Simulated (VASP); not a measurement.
# BaTiO3 (P1) in VASP: notebook, part 2 of 2

VASP 6.6.1.

**3. Single point, PBE (strain -0.1500 x Voigt [0, 0, 0, 0, 0, 1])**

File INCAR:

```
SYSTEM = BaTiO3
PREC     = Accurate       ! precision mode
ENCUT    = 520            ! plane-wave cutoff, eV
EDIFF    = 1E-6           ! SCF threshold, eV
ISMEAR   = 0              ! smearing method
SIGMA    = 0.05           ! smearing width, eV
LREAL    = .False.        ! projectors in reciprocal space
LASPH    = .True.         ! aspherical terms in the spheres
NELM     = 100            ! most SCF steps
ALGO     = Normal         ! electronic algorithm
ISIF     = 2              ! what is computed and relaxed
LWAVE    = .False.        ! write WAVECAR
LCHARG   = .True.         ! write CHGCAR
GGA      = PE             ! functional
LELF     = .True.         ! ELF
LVHAR    = .True.       
NBANDS   = 28             ! bands
```

File KPOINTS:

```
regular mesh
0
Gamma
  6 6 6
  0 0 0
```

File POSCAR:

```
BaTiO3
1.0
    2.7390960935      1.4382643324      2.3563003940
   -2.9870452886      1.8677249360      2.3563003940
    0.2479491951     -3.3059892684      2.3563003940
Ba Ti O
1 1 3
Direct
    0.0049545205      0.0049545205      0.0049545205
    0.5191875227      0.5191875227      0.5191875227
    0.4883938465      0.4883938465      0.9777702638
    0.4883938465      0.9777702638      0.4883938465
    0.9777702638      0.4883938465      0.4883938465
```

Potentials or basis: VASP PAW PBE potentials, release 64 (Ba_sv, Ti_sv, O).

Run with:

```sh
$ cat potpaw_PBE.64/Ba_sv/POTCAR potpaw_PBE.64/Ti_sv/POTCAR potpaw_PBE.64/O/POTCAR > POTCAR
$ mpirun -np 1 vasp_std > vasp.out
```

Run time: 2.7 min. Hardware: 1 thread of Oxide Virtual Turin-like, shared host; peak memory 0.29 GiB.

It converged, with:

| Property | Result |
| --- | --- |
| Free energy | -39.5454 eV |
| Pressure | 4.5 GPa |
| Largest force | 1.074 eV/Å |
| Band gap on the k mesh | 2.12 eV (least direct gap 2.51 eV) |

Forces in eV/Å, atoms in the order of the input:
```
Ba  -0.019 -0.025 -0.035
Ti  -0.867 -0.198 -0.226
O   -0.287 -0.014 -0.007
O    0.415 -0.370 -0.190
O    0.758  0.606  0.458
```

Stress tensor (GPa, compression positive):
```
 5.39 16.12 -1.13
16.12  4.72  0.56
-1.13  0.56  3.52
```

Levels at points of the mesh, in eV from the valence-band top:
| k point | band 17 | band 18 | band 19 | band 20 | band 21 | band 22 | band 23 | band 24 |
| --- | --- | --- | --- | --- | --- | --- | --- | --- |
| (0.00, 0.00, 0.00) | -1.03 | -0.85 | -0.75 | -0.39 | 2.12 | 2.46 | 2.55 | 3.94 |
| (0.50, 0.00, 0.00) | -1.95 | -1.79 | -1.41 | -0.90 | 2.50 | 3.73 | 3.96 | 4.07 |
| (0.00, 0.50, 0.00) | -1.64 | -1.46 | -1.26 | -0.64 | 2.54 | 3.25 | 3.33 | 4.45 |
| (0.50, 0.50, 0.00) | -1.75 | -1.12 | -1.01 | -0.40 | 3.20 | 3.83 | 4.09 | 4.62 |
| (0.00, 0.00, 0.50) | -1.84 | -1.67 | -1.26 | -1.07 | 2.52 | 3.44 | 3.66 | 4.14 |
| (0.50, 0.00, 0.50) | -1.76 | -0.93 | -0.50 | -0.13 | 3.43 | 3.85 | 4.22 | 4.29 |
| (0.00, 0.50, 0.50) | -1.73 | -1.47 | -1.33 | -0.31 | 3.35 | 3.61 | 3.67 | 5.10 |
| (0.50, 0.50, 0.50) | -2.05 | -0.26 | -0.16 | 0.00 | 3.84 | 4.06 | 4.41 | 5.84 |

Caveat: the cell differs from its parent crystal (strain -0.1500 x Voigt [0, 0, 0, 0, 0, 1]); the cell stands under pressure; spin-orbit coupling is left out, which moves the levels of the heavy elements; forces of over 1 eV/Å act on the atoms, so gaps and moduli don't describe the material at rest. A k mesh can miss the band edges.

**4. Single point, PBE (strain +0.1312 x Voigt [0, 0, 0, 0, 0, 1])**

File INCAR:

```
SYSTEM = BaTiO3
  ALGO = Normal
  EDIFF = 1E-7
  ENCUT = 520
  GGA = PE
  ISIF = 2
  ISMEAR = 0
  LASPH = .True.
  LCHARG = .False.
  LREAL = .False.
  LWAVE = .False.
  NBANDS = 28
  NELM = 60
  PREC = Accurate
  SIGMA = 0.05
```

File KPOINTS:

```
k-points
0
Gamma
  6 6 6
  0 0 0
```

POSCAR, as its differences from that of step 3:

```diff
@@ -2,5 +2,5 @@
 1.0
-    2.7390960935      1.4382643324      2.3563003940
-   -2.9870452886      1.8677249360      2.3563003940
-    0.2479491951     -3.3059892684      2.3563003940
+    2.9715071390      1.8408120715      2.3563003940
+   -2.7546342430      1.4651771968      2.3563003940
+   -0.2168728960     -3.3059892684      2.3563003940
 Ba Ti O
```

Run with:

```sh
$ cat potpaw_PBE.64/Ba_sv/POTCAR potpaw_PBE.64/Ti_sv/POTCAR potpaw_PBE.64/O/POTCAR > POTCAR
$ mpirun -np 1 vasp_std > vasp.out
```

Run time: 2.2 min. Hardware: 1 thread of Oxide Virtual Turin-like, shared host; peak memory 0.29 GiB.

It converged, with:

```
Free energy            : -39.6665 eV
Pressure               : 3.8 GPa
Largest force          : 0.918 eV/Å
Band gap on the k mesh : 2.20 eV (least direct gap 2.60 eV)
```

Forces on the atoms (eV/Å):
```
Ba   0.014 -0.019 -0.037
Ti   0.751 -0.152 -0.192
O    0.250 -0.017  0.004
O   -0.646  0.521  0.393
O   -0.370 -0.333 -0.168
```

Stress tensor (GPa, compression positive):
```
  4.51 -14.05   1.03
-14.05   3.98   0.43
  1.03   0.43   3.05
```

Levels at points of the mesh, in eV from the valence-band top:
```csv
k point,band 16,band 17,band 18,band 19,band 20,band 21,band 22,band 23,band 24,band 25
"(0.00, 0.00, 0.00)",-1.56,-0.99,-0.85,-0.74,-0.40,2.20,2.51,2.58,4.02,4.59
"(0.50, 0.00, 0.00)",-2.04,-1.59,-1.42,-1.31,-0.67,2.58,3.33,3.40,4.47,5.57
"(0.00, 0.50, 0.00)",-2.33,-1.91,-1.75,-1.33,-0.91,2.54,3.75,4.01,4.07,5.86
"(0.50, 0.50, 0.00)",-2.54,-1.72,-1.08,-0.98,-0.34,3.30,3.85,4.10,4.67,7.18
"(0.00, 0.00, 0.50)",-2.05,-1.80,-1.64,-1.22,-1.04,2.56,3.50,3.70,4.20,5.79
"(0.50, 0.00, 0.50)",-2.51,-1.70,-1.39,-1.27,-0.28,3.42,3.66,3.74,5.08,6.88
"(0.00, 0.50, 0.50)",-2.76,-1.73,-0.91,-0.54,-0.12,3.50,3.86,4.22,4.38,7.57
"(0.50, 0.50, 0.50)",-2.57,-2.08,-0.23,-0.14,0.00,3.91,4.10,4.42,5.93,6.39
```

Caveat: the cell differs from its parent crystal (strain +0.1312 x Voigt [0, 0, 0, 0, 0, 1]); the cell stands under pressure; spin-orbit coupling is left out, which moves the levels of the heavy elements. A k mesh can miss the band edges.

**5. Single point, PBE (strain +0.0937 x Voigt [0, 0, 0, 0, 0, 1])**

File INCAR:

```
  PREC = Accurate
  ENCUT = 520
  EDIFF = 1E-7
  ISMEAR = 0
  SIGMA = 0.05
  LREAL = False
  LASPH = True
  NELM = 80
  ALGO = Normal
  ISIF = 2
  LWAVE = False
  LCHARG = False
  GGA = PE
  NBANDS = 28
```

File KPOINTS:

```
Automatic mesh
0
Gamma
  6 6 6
```

POSCAR, as its differences from that of step 4:

```diff
@@ -2,5 +2,5 @@
 1.0
-    2.9715071390      1.8408120715      2.3563003940
-   -2.7546342430      1.4651771968      2.3563003940
-   -0.2168728960     -3.3059892684      2.3563003940
+    2.9405134896      1.7871294961      2.3563003940
+   -2.7856278924      1.5188597723      2.3563003940
+   -0.1548855972     -3.3059892684      2.3563003940
 Ba Ti O
```

Run with:

```sh
$ cat potpaw_PBE.64/Ba_sv/POTCAR potpaw_PBE.64/Ti_sv/POTCAR potpaw_PBE.64/O/POTCAR > POTCAR
$ mpirun -np 1 vasp_std > vasp.out
```

It took 2.2 min on 1 thread of Oxide Virtual Turin-like, shared host; peak memory 0.3 GiB.

It converged, with:

| Quantity | Value |
| --- | --- |
| Free energy | -39.8580 eV |
| Pressure | 2.7 GPa |
| Largest force | 0.633 eV/Å |
| Band gap on the k mesh | 2.33 eV (least direct gap 2.77 eV) |

Forces on the atoms (eV/Å):
```
Ba   0.008 -0.010 -0.041
Ti   0.528 -0.078 -0.141
O    0.178 -0.025  0.023
O   -0.441  0.361  0.276
O   -0.273 -0.249 -0.118
```

Stress tensor (GPa, compression positive):
```
 3.10 -9.98  0.78
-9.98  2.81  0.22
 0.78  0.22  2.30
```

Levels at points of the mesh, in eV from the valence-band top:
| k point | band 16 | band 17 | band 18 | band 19 | band 20 | band 21 | band 22 | band 23 | band 24 | band 25 |
| --- | --- | --- | --- | --- | --- | --- | --- | --- | --- | --- |
| (0.00, 0.00, 0.00) | -1.47 | -0.97 | -0.79 | -0.71 | -0.44 | 2.33 | 2.58 | 2.65 | 4.18 | 4.59 |
| (0.50, 0.00, 0.00) | -2.00 | -1.54 | -1.42 | -1.31 | -0.72 | 2.65 | 3.47 | 3.55 | 4.50 | 5.68 |
| (0.00, 0.50, 0.00) | -2.22 | -1.83 | -1.67 | -1.19 | -0.93 | 2.62 | 3.77 | 4.01 | 4.17 | 5.90 |
| (0.50, 0.50, 0.00) | -2.53 | -1.66 | -1.02 | -0.93 | -0.23 | 3.49 | 3.87 | 4.10 | 4.76 | 7.30 |
| (0.00, 0.00, 0.50) | -2.03 | -1.73 | -1.60 | -1.15 | -0.97 | 2.64 | 3.59 | 3.77 | 4.30 | 5.83 |
| (0.50, 0.00, 0.50) | -2.49 | -1.65 | -1.22 | -1.15 | -0.21 | 3.56 | 3.74 | 3.87 | 5.05 | 7.07 |
| (0.00, 0.50, 0.50) | -2.70 | -1.67 | -0.89 | -0.61 | -0.11 | 3.63 | 3.87 | 4.21 | 4.54 | 7.58 |
| (0.50, 0.50, 0.50) | -2.46 | -2.14 | -0.16 | -0.10 | 0.00 | 4.03 | 4.17 | 4.43 | 6.08 | 6.44 |

Caveat: the cell differs from its parent crystal (strain +0.0937 x Voigt [0, 0, 0, 0, 0, 1]); spin-orbit coupling is left out, which moves the levels of the heavy elements.

**6. Overview**

| cell | gap on the mesh (eV) | pressure (GPa) | largest force (eV/Å) |
| --- | --- | --- | --- |
| a = 4.126, b = 3.995, c = 4.061 Å, angles 87.8, 91.5, 89.7°, 5 atoms | 2.45 | 2.0 | 0.38 |
| a = 3.889, b = 4.238, c = 4.067 Å, angles 94.5, 84.6, 89.8°, 5 atoms | 2.12 | 4.5 | 1.07 |
| a = 4.216, b = 3.910, c = 4.066 Å, angles 85.3, 93.9, 89.8°, 5 atoms | 2.20 | 3.8 | 0.92 |
| a = 4.170, b = 3.952, c = 4.063 Å, angles 86.6, 92.7, 89.7°, 5 atoms | 2.33 | 2.7 | 0.63 |

Alike in all rows: task single point; level PBE; potentials or basis VASP PAW PBE potentials, release 64 (Ba_sv, Ti_sv, O); no spin polarisation; k mesh 6 × 6 × 6; cutoff (eV) 520; smearing gaussian 0.05 eV.

Caveats: spin-orbit coupling is left out, which moves the levels of the heavy elements; the cell stands under pressure (at least some runs); forces of over 1 eV/Å act on the atoms, so gaps and moduli don't describe the material at rest (at least some runs).

Absolute energies hang on the potentials; compare differences alone.
